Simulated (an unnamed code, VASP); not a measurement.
## Two plane-wave programs on ZrPdSe4

```
Zr Pd Se
1.0
     5.26746    0.00000    0.00000
    -2.63373    4.56176    0.00000
     0.00000    0.00000    5.35053
Zr Pd Se
1 1 4
Direct
  0.33333 0.66667 0.00000
  0.00000 0.00000 0.00000
  0.66667 0.33333 0.00000
  0.49761 0.99523 0.50000
  0.00477 0.50239 0.50000
  0.49761 0.50239 0.50000
```

Change from the starting cell: species swapped into the TmAlCo4 type (P-6m2, No. 187).

Alike in both runs: functional PBE; k mesh 12 × 12 × 8; occupations gaussian, width 0.1 eV; no spin polarisation.

The unnamed code relaxed the structure, and its values are those at the end. VASP's run is a single point on that final structure, the one shown.

|  | VASP | unnamed code |
| --- | --- | --- |
| version | VASP 6.6.1 | unnamed code |
| potentials or method | VASP PAW PBE potentials, release 64 (Zr_sv, Pd, Se) | scalar-relativistic, plane waves, PAW |
| plane-wave cutoff (eV) | 520 | 420 |
| valence electrons in the cell | 46 | 94 |

```csv
,VASP,unnamed code,unnamed code less VASP
gap on the k mesh at the Fermi level (eV),none,none,-
pressure (GPa),0.1,0.0,-0.06
```

A gap of «none» marks a metal or a gap that the smearing closes. VASP's potentials hold 46 valence electrons a cell and the unnamed code's 94, so a difference there can come from the potentials and not from the codes.

Cost of the runs:

- unnamed code: 8.1 min of wall time on 1 thread of an Arm Neoverse V1, started by `dft run input.yaml --threads 1 --pin off --max-ram 2560MiB --backend cpu --events-out ev --progress --plain --runs-dir out`.

Each run was timed once on a host shared with other jobs, which can slow it. The unnamed code's time covers its whole relaxation, of 6 steps. The unnamed code was a development build.
